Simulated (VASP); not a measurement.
# AgCl in VASP: single point with PBE+D3(BJ)

Aim: the single point of AgCl with PBE+D3(BJ).

Program: VASP 6.6.1. These are calculated values, not measurements. Logs are shortened: lines on timing, memory, paths and dates and some standing lists are left out, and cuts for length are marked.

## (1) The cell of the first run

The cell holds a slab with vacuum, 4 atoms: a = 3.897 Å, b = 3.897 Å, c = 20.148 Å, α = 90.00°, β = 90.00°, γ = 90.00°.

## (2) Single point, PBE+D3(BJ)

INCAR

```
SYSTEM = AgCl
PREC = Accurate
ENCUT = 400
EDIFF = 1E-6
ISMEAR = 0
SIGMA = 0.05
LREAL = .FALSE.
LASPH = .TRUE.
NELM = 120
ALGO = Normal
ISIF = 2
LWAVE = .FALSE.
LCHARG = .FALSE.
LDIPOL = .TRUE.
IDIPOL = 3
DIPOL = 0.5 0.5 0.268
GGA = PE
IVDW = 12
NBANDS = 26
GGA_COMPAT = .FALSE.
NELMDL = -8
```

KPOINTS

```
Automatic mesh
0
G
  7 7 1
  0 0 0
```

POSCAR

```
AgCl
1.0
    3.8966246552      0.0000000000      0.0000000000
    0.0000000000      3.8966246552      0.0000000000
    0.0000000000      0.0000000000     20.1478732958
Ag Cl
2 2
Direct
    0.0000000000      0.0000000000      0.1985321201
    0.5000000000      0.5000000000      0.3337564355
    0.5000000000      0.5000000000      0.1985321201
    0.0000000000      0.0000000000      0.3398807008
```

Potentials or basis: VASP PAW PBE potentials, release 64 (Ag, Cl).

Run with:

```console
$ cat potpaw_PBE.64/Ag/POTCAR potpaw_PBE.64/Cl/POTCAR > POTCAR
$ mpirun -np 1 vasp_std > vasp.out
```

OUTCAR:

```text
SYSTEM = AgCl
   PREC = Accurate
   ENCUT = 400
   EDIFF = 1E-6
   ISMEAR = 0
   LREAL = .FALSE.
   LASPH = .TRUE.
   NELM = 120
   ISIF = 2
   GGA = PE
   IVDW = 12
   NELMDL = -8
 IVDW          = 12

 ion  position               nearest neighbor table
   1  0.000  0.000  0.199-   3 2.76   3 2.76   3 2.76   3 2.76   4 2.85
   2  0.500  0.500  0.334-   3 2.72   4 2.76   4 2.76   4 2.76   4 2.76
   3  0.500  0.500  0.199-   2 2.72   1 2.76   1 2.76   1 2.76   1 2.76
   4  0.000  0.000  0.340-   2 2.76   2 2.76   2 2.76   2 2.76   1 2.85

  LATTYP: Found a simple tetragonal cell.
 ALAT       =     3.8966246552
 C/A-ratio  =     5.1705963696

  Lattice vectors:

 A1 = (   3.8966246552,   0.0000000000,   0.0000000000)
 A2 = (   0.0000000000,   3.8966246552,   0.0000000000)
 A3 = (   0.0000000000,   0.0000000000,  20.1478732958)

Analysis of symmetry for initial positions (statically):
=====================================================================
 Subroutine PRICEL returns:
 Original cell was already a primitive cell.

 Routine SETGRP: Setting up the symmetry group for a
 simple tetragonal supercell.

 Subroutine GETGRP returns: Found  8 space group operations
 (whereof  8 operations were pure point group operations)
 out of a pool of 16 trial point group operations.

The static configuration has the point symmetry C_4v.

Analysis of symmetry for dynamics (positions and initial velocities):
=====================================================================
 Subroutine PRICEL returns:
 Original cell was already a primitive cell.

 Routine SETGRP: Setting up the symmetry group for a
 simple tetragonal supercell.

 Subroutine GETGRP returns: Found  8 space group operations
 (whereof  8 operations were pure point group operations)
 out of a pool of 16 trial point group operations.

The dynamic configuration has the point symmetry C_4v.

 Subroutine INISYM returns: Found  8 space group operations
 (whereof  8 operations are pure point group operations),
 and found     1 'primitive' translations

----------------------------------------------------------------------------------------

                                     Primitive cell

  volume of cell :     305.9189

  direct lattice vectors                    reciprocal lattice vectors
     3.896624655  0.000000000  0.000000000     0.256632365  0.000000000  0.000000000
     0.000000000  3.896624655  0.000000000     0.000000000  0.256632365  0.000000000
     0.000000000  0.000000000 20.147873296     0.000000000  0.000000000  0.049633030

  length of vectors
     3.896624655  3.896624655 20.147873296     0.256632365  0.256632365  0.049633030

  position of ions in fractional coordinates (direct lattice)
     0.000000000  0.000000000  0.198532120
     0.500000000  0.500000000  0.333756435
     0.500000000  0.500000000  0.198532120
     0.000000000  0.000000000  0.339880701

  ion indices of the primitive-cell ions
   primitive index   ion index
                 1           1
                 2           2
                 3           3
                 4           4

----------------------------------------------------------------------------------------

 KPOINTS: Automatic mesh

Automatic generation of k-mesh.
 Grid dimensions read from file:
 generate k-points for:    7    7    1

 Generating k-lattice:

  Cartesian coordinates                     Fractional coordinates (reciprocal lattice)
     0.036661766  0.000000000  0.000000000     0.142857143  0.000000000  0.000000000
     0.000000000  0.036661766  0.000000000     0.000000000  0.142857143  0.000000000
     0.000000000  0.000000000  0.049633030     0.000000000  0.000000000  1.000000000

  Length of vectors
     0.036661766  0.036661766  0.049633030

  Shift w.r.t. Gamma in fractional coordinates (k-lattice)
     0.000000000  0.000000000  0.000000000

 Subroutine IBZKPT returns following result:
 ===========================================

 Found     10 irreducible k-points:

 Following reciprocal coordinates:
            Coordinates               Weight
  0.000000  0.000000  0.000000      1.000000
  0.142857  0.000000  0.000000      4.000000
  0.285714  0.000000  0.000000      4.000000
  0.428571  0.000000  0.000000      4.000000
  0.142857  0.142857  0.000000      4.000000
  0.285714  0.142857  0.000000      8.000000
  0.428571  0.142857  0.000000      8.000000
  0.285714  0.285714  0.000000      4.000000
  0.428571  0.285714  0.000000      8.000000
  0.428571  0.428571  0.000000      4.000000
   k-points           NKPTS =     10   k-points in BZ     NKDIM =     10   number of bands    NBANDS=     26
   number of dos      NEDOS =    301   number of ions     NIONS =      4
   total plane-waves  NPLWV = 109760
   dimension x,y,z NGX =    28 NGY =   28 NGZ =  140
   dimension x,y,z NGXF=    56 NGYF=   56 NGZF=  280
   ions per type =               2   2
   NGX,Y,Z   is equivalent  to a cutoff of  11.95, 11.95, 11.55 a.u.
   NGXF,Y,Z  is equivalent  to a cutoff of  23.89, 23.89, 23.10 a.u.
 SYSTEM =  AgCl
   PREC   = accura    normal or accurate (medium, high low for compatibility)
   ISTART =      0    job   : 0-new  1-cont  2-samecut
   ICHARG =      2    charge: 1-file 2-atom 10-const
   ISPIN  =      1    spin polarized calculation?
   LNONCOLLINEAR =      F non collinear calculations
   LSORBIT =      F    spin-orbit coupling
   LASPH  =      T    aspherical Exc in radial PAW
   ENCUT  =  400.0 eV  29.40 Ry    5.42 a.u.   6.35  6.35 32.86*2*pi/ulx,y,z
   NELM   =    120;   NELMIN=  2; NELMDL= -8     # of ELM steps
   EDIFF  = 0.1E-05   stopping-criterion for ELM
   LREAL  =      F    real-space projection
   EDIFFG = 0.1E-04   stopping-criterion for IOM
   NSW    =      0    number of steps for IOM
   IBRION =     -1    ionic relax: 0-MD 1-quasi-New 2-CG
   NFREE  =      0    steps in history (QN), initial steepest desc. (CG)
   ISIF   =      2    stress and relaxation
   ISYM   =      2    0-nonsym 1-usesym 2-fastsym
   POTIM  = 0.5000    time-step for ionic-motion
   TEBEG  =    0.0;   TEEND  =   0.0 temperature during run
   PSTRESS=    0.0 pullay stress
   NELECT =      36.0000    total number of electrons
   NUPDOWN=      -1.0000    fix difference up-down
   EMIN   =  10.00;   EMAX   =-10.00  energy-range for DOS
   EFERMI =   0.00;   METHOD = LEGACY
   ISMEAR =     0;   SIGMA  =   0.05  broadening in eV -4-tet -1-fermi 0-gaus
   EFERMI_NEDOS =   21; number of points for ismear=-14 and -15
   IALGO  =     38    algorithm
   IMIX   =      4    mixing-type and parameters
     AMIX     =   0.40;   BMIX     =  1.00
     AMIX_MAG =   1.60;   BMIX_MAG =  1.00
  volume/ion in A,a.u.               =      76.48       516.11
  Fermi-wavevector in a.u.,A,eV,Ry     =   0.802245  1.516023  8.756664  0.643597
  Thomas-Fermi vector in A             =   1.909886
   LORBIT       =      0    0 simple, 1 ext, 2 COOP (PROOUT), +10 PAW based schemes
   GGA     = PE    functional components
   LHFCALC =     F    Hartree Fock is set to
   AEXX    =    0.0000 exact exchange contribution
   IVDW    =    12    specifies the selected vdW correction
   LEPSILON=     F    determine dielectric tensor
   LRPA    =     F    only Hartree local field effects (RPA)
 non-spin polarized calculation
 Gauss-broadening in eV      SIGMA  =   0.05
  energy-cutoff  :      400.00
  volume of cell :      305.92
 maximum number of plane-waves:      5588
 NGX is ok and might be reduce to    28

 dipolmoment           0.000000      0.000000     -0.000000 electrons x Angstroem

 number of electron      36.0000020 magnetization

 dipolmoment           0.000000      0.000000      0.032614 electrons x Angstroem

 Free energy of the ion-electron system (eV)
  ---------------------------------------------------
  ext. energy  EPLUGINS =         0.00000000
  ---------------------------------------------------
  free energy    TOTEN  =       -10.59573059 eV

  energy without entropy =      -10.59573059  energy(sigma->0) =      -10.59573059

 E-fermi :  -2.5214     XC(G=0):  -3.3460

 val. band max:       -2.7668497959   @ k =   0.4286   0.0000   0.0000
 cond. band min:      -1.6164741038   @ k =   0.0000   0.0000   0.0000
 fundamental gap:      1.1503756921
 Fermi energy:        -2.5213769085

 k-point     1 :       0.0000    0.0000    0.0000
  band No.  band energies     occupation
      1     -17.7594      2.00000
      2     -17.3897      2.00000
      3      -6.6860      2.00000
      4      -5.9973      2.00000
      5      -5.7459      2.00000
      6      -5.7459      2.00000
[... 18 lines left out ...]
     25       4.5871      0.00000
     26       5.7298      0.00000

 k-point     2 :       0.1429    0.0000    0.0000
  band No.  band energies     occupation
      1     -17.7177      2.00000
      2     -17.3592      2.00000
      3      -6.7111      2.00000
      4      -6.4319      2.00000
      5      -6.2603      2.00000
      6      -6.0793      2.00000
[... 18 lines left out ...]
     25       4.4842      0.00000
     26       5.3216      0.00000

 k-point     3 :       0.2857    0.0000    0.0000
  band No.  band energies     occupation
      1     -17.6198      2.00000
      2     -17.2901      2.00000
      3      -7.2563      2.00000
      4      -7.0349      2.00000
      5      -6.7685      2.00000
      6      -6.5725      2.00000
[... 166 lines left out ...]
 k-point     9 :       0.4286    0.2857    0.0000
  band No.  band energies     occupation
      1     -17.4994      2.00000
      2     -17.1999      2.00000
      3      -7.3339      2.00000
      4      -7.0641      2.00000
      5      -6.8091      2.00000
      6      -6.4789      2.00000
[... 18 lines left out ...]
     25       5.1804      0.00000
     26       5.3374      0.00000

 k-point    10 :       0.4286    0.4286    0.0000
  band No.  band energies     occupation
      1     -17.4787      2.00000
      2     -17.1805      2.00000
      3      -7.0278      2.00000
      4      -6.8462      2.00000
      5      -6.5169      2.00000
      6      -6.2586      2.00000
[... 18 lines left out ...]
     25       5.4752      0.00000
     26       5.7962      0.00000

------------------------ aborting loop because EDIFF is reached ----------------------------------------

 vacuum level on the upper side and lower side of the slab       (xc-potential included)         0.071        -0.296

 Edisp (eV)   -0.85511

 E8    (eV) :    -0.3627

  FORCE on cell =-STRESS in cart. coord.  units (eV):
  Direction    XX          YY          ZZ          XY          YZ          ZX
  --------------------------------------------------------------------------------------
  -------------------------------------------------------------------------------------
  Total      -1.89457    -1.89457    -0.11352     0.00000    -0.00000     0.00000
  in kB      -9.92238    -9.92238    -0.59455     0.00000    -0.00000     0.00000
  external pressure =       -6.81 kB  Pullay stress =        0.00 kB

 VOLUME and BASIS-vectors are now :
 -----------------------------------------------------------------------------
  energy-cutoff  :      400.00
  volume of cell :      305.92
      direct lattice vectors                 reciprocal lattice vectors
     3.896624655  0.000000000  0.000000000     0.256632365  0.000000000  0.000000000
     0.000000000  3.896624655  0.000000000     0.000000000  0.256632365  0.000000000
     0.000000000  0.000000000 20.147873296     0.000000000  0.000000000  0.049633030

 POSITION                                       TOTAL-FORCE (eV/Angst)
 -----------------------------------------------------------------------------------
      0.00000      0.00000      4.00000         0.000000     -0.000000      0.256452
      1.94831      1.94831      6.72448        -0.000000      0.000000     -0.006362
      1.94831      1.94831      4.00000        -0.000000     -0.000000     -0.265680
      0.00000      0.00000      6.84787        -0.000000     -0.000000      0.015591
 -----------------------------------------------------------------------------------
    total drift:                                0.000000      0.000000     -0.000028

  FREE ENERGIE OF THE ION-ELECTRON SYSTEM (eV)
  ---------------------------------------------------
  free  energy   TOTEN  =       -11.4508443975 eV

  energy  without entropy=      -11.4508443975  energy(sigma->0) =      -11.45084440

 vacuum level on the upper side and lower side of the slab         2.669         2.291
```

Run time: 3.3 min. Hardware: 1 thread of Intel Xeon 8259CL, shared host; peak memory 0.32 GiB.

What came out:

```
Free energy                : -11.4508 eV
Largest force              : 0.266 eV/Å
Band gap on the k mesh     : 1.15 eV (least direct gap 2.59 eV)
Dispersion energy per atom : -0.214 eV
```

Forces in eV/Å, atoms in the order of the input:
```
Ag   0.000  0.000  0.256
Ag   0.000  0.000 -0.006
Cl   0.000  0.000 -0.266
Cl   0.000  0.000  0.016
```

Levels at points of the mesh, in eV from the valence-band top:
| k point | band 14 | band 15 | band 16 | band 17 | band 18 | band 19 | band 20 | band 21 | band 22 | band 23 |
| --- | --- | --- | --- | --- | --- | --- | --- | --- | --- | --- |
| (0.00, 0.00, 0.00) | -2.32 | -2.19 | -1.91 | -1.91 | -1.44 | 1.15 | 2.24 | 4.74 | 5.17 | 5.83 |
